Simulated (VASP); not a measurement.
# RbLaGa2 (P1) in VASP: single point with PBE

Aim: the single point of RbLaGa2 with PBE.

Program: VASP 6.6.1. These are calculated values, not measurements. Logs are shortened: lines on timing, memory, paths and dates and some standing lists are left out, and cuts for length are marked.

### 1 The cell of the first run

The typed cell holds 4 atoms: a = 4.018 Å, b = 4.025 Å, c = 7.533 Å, α = 105.49°, β = 90.13°, γ = 120.89°.

### 2 Single point, PBE

INCAR

```
SYSTEM = RbLaGa2
ALGO = Normal
EDIFF = 1E-6
ENCUT = 400
GGA = PE
GGA_COMPAT = .False.
ISIF = 2
ISMEAR = -1
LASPH = .True.
LCHARG = .True.
LELF = .True.
LMAXMIX = 6
LREAL = .False.
LVHAR = .True.
LWAVE = .False.
NBANDS = 31
NELM = 200
PREC = Accurate
SIGMA = 0.1
```

KPOINTS

```
k-points
0
Gamma
  4 4 2
  0 0 0
```

POSCAR

```
RbLaGa2
1.0
    4.0177640000     -0.0334020000     -0.0157710000
   -2.0378090000      3.4710120000     -0.0045150000
   -0.0083290000     -2.3279400000      7.1639450000
La Rb Ga
1 1 2
Direct
    0.4870888067      0.9896744690      0.4978187657
    0.0181204770      0.9852456472      0.0032841070
    0.2388497493      0.4634976480      0.6640947957
    0.7492739612      0.5490475835      0.3444399349
```

Potentials or basis: VASP PAW PBE potentials, release 64 (La, Rb_sv, Ga_d).

The run is started by

```sh
cat potpaw_PBE.64/La/POTCAR potpaw_PBE.64/Rb_sv/POTCAR potpaw_PBE.64/Ga_d/POTCAR > POTCAR
mpirun -np 1 vasp_std > vasp.out
```

OUTCAR:

```text
SYSTEM = RbLaGa2
   EDIFF = 1E-6
   ENCUT = 400
   GGA = PE
   ISIF = 2
   ISMEAR = -1
   LASPH = .True.
   LREAL = .False.
   NELM = 200
   PREC = Accurate

 ion  position               nearest neighbor table
   1  0.487  0.990  0.498-   3 2.51   4 2.53   4 2.54   4 2.60   3 2.62   3 2.67   2 4.16   2 4.23
                             2 4.25   2 4.26   2 4.30   2 4.37
   2  0.018  0.985  0.003-   4 3.22   3 3.28   3 3.33   4 3.37   3 3.45   4 3.51   1 4.16   1 4.23
                             1 4.25   1 4.26   1 4.30   1 4.37
   3  0.239  0.463  0.664-   1 2.51   1 2.62   1 2.67   2 3.28   2 3.33   2 3.45
   4  0.749  0.549  0.344-   1 2.53   1 2.54   1 2.60   2 3.22   2 3.37   2 3.51

  LATTYP: Found a triclinic cell.
 ALAT       =     6.8965618548
 B/A-ratio  =     0.5825995444
 C/A-ratio  =     1.0922390552
 COS(alpha) =     0.0022695098
 COS(beta)  =     0.1584813518
 COS(gamma) =     0.8655482599

  Lattice vectors:

 A1 = (   5.9977190000,   3.4042080000,  -0.0360570000)
 A2 = (   4.0177640000,  -0.0334020000,  -0.0157710000)
 A3 = (   0.0083290000,   2.3279400000,  -7.1639450000)

Analysis of symmetry for initial positions (statically):
=====================================================================
 Subroutine PRICEL returns:
 Original cell was already a primitive cell.

 Routine SETGRP: Setting up the symmetry group for a
 triclinic supercell.

 Subroutine GETGRP returns: Found  1 space group operations
 (whereof  1 operations were pure point group operations)
 out of a pool of  2 trial point group operations.

The static configuration has the point symmetry C_1 .

Analysis of symmetry for dynamics (positions and initial velocities):
=====================================================================
 Subroutine PRICEL returns:
 Original cell was already a primitive cell.

 Routine SETGRP: Setting up the symmetry group for a
 triclinic supercell.

 Subroutine GETGRP returns: Found  1 space group operations
 (whereof  1 operations were pure point group operations)
 out of a pool of  2 trial point group operations.

The dynamic configuration has the point symmetry C_1 .

 Subroutine INISYM returns: Found  1 space group operations
 (whereof  1 operations are pure point group operations),
 and found     1 'primitive' translations

----------------------------------------------------------------------------------------

                                     Primitive cell

  volume of cell :      99.3011

  direct lattice vectors                    reciprocal lattice vectors
     4.017764000 -0.033402000 -0.015771000     0.250305549  0.147015311  0.048063967
    -2.037809000  3.471012000 -0.004515000     0.002779465  0.289854744  0.094192181
    -0.008329000 -2.327940000  7.163945000     0.000552785  0.000506323  0.139753068

  length of vectors
     4.017933795  4.024998163  7.532694205     0.294238873  0.304787902  0.139755079

  position of ions in fractional coordinates (direct lattice)
     0.487088807  0.989674469  0.497818766
     0.018120477  0.985245647  0.003284107
     0.238849749  0.463497648  0.664094796
     0.749273961  0.549047583  0.344439935

  ion indices of the primitive-cell ions
   primitive index   ion index
                 1           1
                 2           2
                 3           3
                 4           4

----------------------------------------------------------------------------------------

 KPOINTS: k-points

Automatic generation of k-mesh.
 Grid dimensions read from file:
 generate k-points for:    4    4    2

 Generating k-lattice:

  Cartesian coordinates                     Fractional coordinates (reciprocal lattice)
     0.062576387  0.036753828  0.012015992     0.250000000  0.000000000  0.000000000
     0.000694866  0.072463686  0.023548045    -0.000000000  0.250000000  0.000000000
     0.000276392  0.000253162  0.069876534     0.000000000  0.000000000  0.500000000

  Length of vectors
     0.073559718  0.076196975  0.069877539

  Shift w.r.t. Gamma in fractional coordinates (k-lattice)
     0.000000000  0.000000000  0.000000000

 Subroutine IBZKPT returns following result:
 ===========================================

 Found     20 irreducible k-points:

 Following reciprocal coordinates:
            Coordinates               Weight
  0.000000  0.000000  0.000000      1.000000
  0.250000 -0.000000  0.000000      2.000000
  0.500000 -0.000000  0.000000      1.000000
 -0.000000  0.250000  0.000000      2.000000
  0.250000  0.250000  0.000000      2.000000
  0.500000  0.250000  0.000000      2.000000
[... 12 lines left out ...]
  0.250000  0.500000  0.500000      2.000000
  0.500000  0.500000  0.500000      1.000000
   k-points           NKPTS =     20   k-points in BZ     NKDIM =     20   number of bands    NBANDS=     31
   number of dos      NEDOS =    301   number of ions     NIONS =      4
   total plane-waves  NPLWV =  39200
   dimension x,y,z NGX =    28 NGY =   28 NGZ =   50
   dimension x,y,z NGXF=    56 NGYF=   56 NGZF=  100
   ions per type =               1   1   2
   NGX,Y,Z   is equivalent  to a cutoff of  11.59, 11.56, 11.03 a.u.
   NGXF,Y,Z  is equivalent  to a cutoff of  23.17, 23.13, 22.07 a.u.
 SYSTEM =  RbLaGa2
   PREC   = accura    normal or accurate (medium, high low for compatibility)
   ISTART =      0    job   : 0-new  1-cont  2-samecut
   ICHARG =      2    charge: 1-file 2-atom 10-const
   ISPIN  =      1    spin polarized calculation?
   LNONCOLLINEAR =      F non collinear calculations
   LSORBIT =      F    spin-orbit coupling
   LASPH  =      T    aspherical Exc in radial PAW
   ENCUT  =  400.0 eV  29.40 Ry    5.42 a.u.   6.55  6.56 12.28*2*pi/ulx,y,z
   NELM   =    200;   NELMIN=  2; NELMDL= -5     # of ELM steps
   EDIFF  = 0.1E-05   stopping-criterion for ELM
   LREAL  =      F    real-space projection
   EDIFFG = 0.1E-04   stopping-criterion for IOM
   NSW    =      0    number of steps for IOM
   IBRION =     -1    ionic relax: 0-MD 1-quasi-New 2-CG
   NFREE  =      0    steps in history (QN), initial steepest desc. (CG)
   ISIF   =      2    stress and relaxation
   ISYM   =      2    0-nonsym 1-usesym 2-fastsym
   POTIM  = 0.5000    time-step for ionic-motion
   TEBEG  =    0.0;   TEEND  =   0.0 temperature during run
   PSTRESS=    0.0 pullay stress
   NELECT =      46.0000    total number of electrons
   NUPDOWN=      -1.0000    fix difference up-down
   EMIN   =  10.00;   EMAX   =-10.00  energy-range for DOS
   EFERMI =   0.00;   METHOD = LEGACY
   ISMEAR =    -1;   SIGMA  =   0.10  broadening in eV -4-tet -1-fermi 0-gaus
   EFERMI_NEDOS =   21; number of points for ismear=-14 and -15
   IALGO  =     38    algorithm
   IMIX   =      4    mixing-type and parameters
     AMIX     =   0.40;   BMIX     =  1.00
     AMIX_MAG =   1.60;   BMIX_MAG =  1.00
  volume/ion in A,a.u.               =      24.83       167.53
  Fermi-wavevector in a.u.,A,eV,Ry     =   1.266707  2.393728 21.831167  1.604545
  Thomas-Fermi vector in A             =   2.399893
   LORBIT       =      0    0 simple, 1 ext, 2 COOP (PROOUT), +10 PAW based schemes
   GGA     = PE    functional components
   LHFCALC =     F    Hartree Fock is set to
   AEXX    =    0.0000 exact exchange contribution
   IVDW    =     0    specifies the selected vdW correction
   LEPSILON=     F    determine dielectric tensor
   LRPA    =     F    only Hartree local field effects (RPA)
 non-spin polarized calculation
  energy-cutoff  :      400.00
  volume of cell :       99.30
 maximum number of plane-waves:      1838
 NGX is ok and might be reduce to    28
   NGX = 13   NGY = 13   NGZ = 25

 number of electron      45.9999991 magnetization

 Free energy of the ion-electron system (eV)
  ---------------------------------------------------
  ext. energy  EPLUGINS =         0.00000000
  ---------------------------------------------------
  free energy    TOTEN  =        -7.73368963 eV

  energy without entropy =       -7.60416191  energy(sigma->0) =       -7.66892577

 E-fermi :   5.7712     XC(G=0):  -9.8674

 val. band max:        5.7561572482   @ k =   0.5000   0.5000   0.0000
 cond. band min:       5.7716172549   @ k =   0.0000   0.5000   0.5000
 fundamental gap:      0.0154600067
 Fermi energy:         5.7712324590

 k-point     1 :       0.0000    0.0000    0.0000
  band No.  band energies     occupation
      1     -25.9735      2.00000
      2     -21.9742      2.00000
      3     -10.7919      2.00000
      4     -10.6149      2.00000
      5     -10.4742      2.00000
      6      -9.2129      2.00000
[... 23 lines left out ...]
     30       8.7269      0.00000
     31       9.1240      0.00000

 k-point     2 :       0.2500   -0.0000    0.0000
  band No.  band energies     occupation
      1     -25.9257      2.00000
      2     -21.9440      2.00000
      3     -10.8479      2.00000
      4     -10.7394      2.00000
      5     -10.4444      2.00000
      6      -9.2099      2.00000
[... 23 lines left out ...]
     30       8.9692      0.00000
     31       9.0973      0.00000

 k-point     3 :       0.5000   -0.0000    0.0000
  band No.  band energies     occupation
      1     -25.8772      2.00000
      2     -21.9133      2.00000
      3     -11.0345      2.00000
      4     -10.8132      2.00000
      5     -10.3873      2.00000
      6      -9.2109      2.00000
[... 23 lines left out ...]
     30       9.0889      0.00000
     31       9.1654      0.00000

 k-point     4 :      -0.0000    0.2500    0.0000
  band No.  band energies     occupation
      1     -25.9246      2.00000
      2     -21.9444      2.00000
      3     -10.9701      2.00000
      4     -10.5888      2.00000
      5     -10.4473      2.00000
      6      -9.2021      2.00000
[... 499 lines left out ...]
     30       9.0371      0.00000
     31       9.1691      0.00000

 k-point    19 :       0.2500    0.5000    0.5000
  band No.  band energies     occupation
      1     -25.8785      2.00000
      2     -21.9163      2.00000
      3     -11.0977      2.00000
      4     -10.6639      2.00000
      5     -10.3824      2.00000
      6      -9.2151      2.00000
[... 23 lines left out ...]
     30       9.0429      0.00000
     31       9.1714      0.00000

 k-point    20 :       0.5000    0.5000    0.5000
  band No.  band energies     occupation
      1     -25.8819      2.00000
      2     -21.9184      2.00000
      3     -11.1476      2.00000
      4     -10.6352      2.00000
      5     -10.3704      2.00000
      6      -9.2166      2.00000
[... 23 lines left out ...]
     30       9.0358      0.00000
     31       9.1939      0.00000

------------------------ aborting loop because EDIFF is reached ----------------------------------------

  FORCE on cell =-STRESS in cart. coord.  units (eV):
  Direction    XX          YY          ZZ          XY          YZ          ZX
  --------------------------------------------------------------------------------------
  -------------------------------------------------------------------------------------
  Total       18.0463906     20.6481577     10.5756841     -1.1333305     -0.9215806     -0.1177543
  in kB      291.1700257    333.1483137    170.6336899    -18.2857543    -14.8692690     -1.8999109
  external PRESSURE =     264.9840098 kB  Pullay stress =       0.0000000 kB

 VOLUME and BASIS-vectors are now :
 -----------------------------------------------------------------------------
  energy-cutoff  :      400.00
  volume of cell :       99.30
      direct lattice vectors                 reciprocal lattice vectors
     4.017764000 -0.033402000 -0.015771000     0.250305549  0.147015311  0.048063967
    -2.037809000  3.471012000 -0.004515000     0.002779465  0.289854744  0.094192181
    -0.008329000 -2.327940000  7.163945000     0.000552785  0.000506323  0.139753068

 POSITION                                       TOTAL-FORCE (eV/Angst)
 -----------------------------------------------------------------------------------
     -0.06391      2.26001      3.55420        -0.194944      0.745050      0.128363
     -1.93497      3.41155      0.01879        -0.170951      0.029677     -0.036378
      0.00959      0.05486      4.75168        -0.016610     -0.922667      1.859883
      1.88868      1.07889      2.45325         0.382505      0.147940     -1.951868
 -----------------------------------------------------------------------------------
    total drift:                                0.001217     -0.000376     -0.000862

  FREE ENERGIE OF THE ION-ELECTRON SYSTEM (eV)
  ---------------------------------------------------
  free  energy   TOTEN  =        -7.7336896346 eV

  energy  without entropy=       -7.6041619059  energy(sigma->0) =       -7.66892577
```

Wall time 53 s (1 thread of Intel Xeon 8481C, shared host); peak memory 0.22 GiB.

Results:

* Free energy: -7.7337 eV
* Pressure: 26.5 GPa
* Largest force: 2.076 eV/Å

Forces in eV/Å, atoms in the order of the input:
```
La  -0.195  0.745  0.128
Rb  -0.171  0.030 -0.036
Ga  -0.017 -0.923  1.860
Ga   0.383  0.148 -1.952
```

Caveat: the k points lie up to 0.46 Å⁻¹ apart; spin-orbit coupling is left out, which moves the levels of the heavy elements; forces of over 1 eV/Å act on the atoms, so gaps and moduli don't describe the material at rest.
